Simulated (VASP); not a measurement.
Write the native input for VASP 6.6.1 that does the following.

```yaml
Task: single point
Functional: PBE
Potentials_or_basis: VASP PAW PBE potentials, release 64 (Cr_sv, O)
Cutoff: 700 eV
k_mesh: 18 × 18 × 8
Occupations: gaussian, width 0.1 eV
Spin: no spin polarisation
Dipole_correction: no
Further_INCAR_settings: ALGO = Normal; EDIFF = 1e-06; NBANDS = 20
```

The structure of CrO2 lies in POSCAR:

```
CrO2
1.0
    2.8937217999      0.0000000000      0.0000000000
   -1.4468609000      2.5060365902      0.0000000000
    0.0000000000      0.0000000000      5.3431273234
Cr O
1 2
Direct
    0.0000000000      0.0000000000      0.0000000000
    0.3333333333      0.6666666667      0.1774269764
    0.6666666667      0.3333333333      0.8225730236
```

These files were run (other wordings do the same):

INCAR

```
PREC = Accurate
ENCUT = 700
EDIFF = 1E-6
ISMEAR = 0
SIGMA = 0.1
LREAL = F
LASPH = T
NELM = 120
ALGO = Normal
ISIF = 2
LWAVE = F
LCHARG = T
GGA = PE
LELF = T
LVHAR = T
NBANDS = 20
GGA_COMPAT = F
```

KPOINTS

```
Automatic mesh
0
Gamma
  18 18 8
```

Potentials or basis: VASP PAW PBE potentials, release 64 (Cr_sv, O).

Run with:

```bash
$ cat potpaw_PBE.64/Cr_sv/POTCAR potpaw_PBE.64/O/POTCAR > POTCAR
$ mpirun -np 1 vasp_std > vasp.out
```

It gave:

| Quantity | Value |
| --- | --- |
| Pressure | -4.6 GPa |
| Largest force | 0.245 eV/Å |
| Band gap on the k mesh | zero (bands 13 and 14 overlap by 0.75 eV) |

Caveat: the stress differs along the axes, from -8 to 2 GPa; the run has no spin polarisation; semilocal functionals often make such compounds metallic where correlation or magnetic order opens a gap, which also shifts bond lengths.

Run time: 2.9 min on 1 thread of Intel(R) Xeon(R) Platinum 8559C (Emerald Rapids) (shared host), peak memory 0.4 GiB.
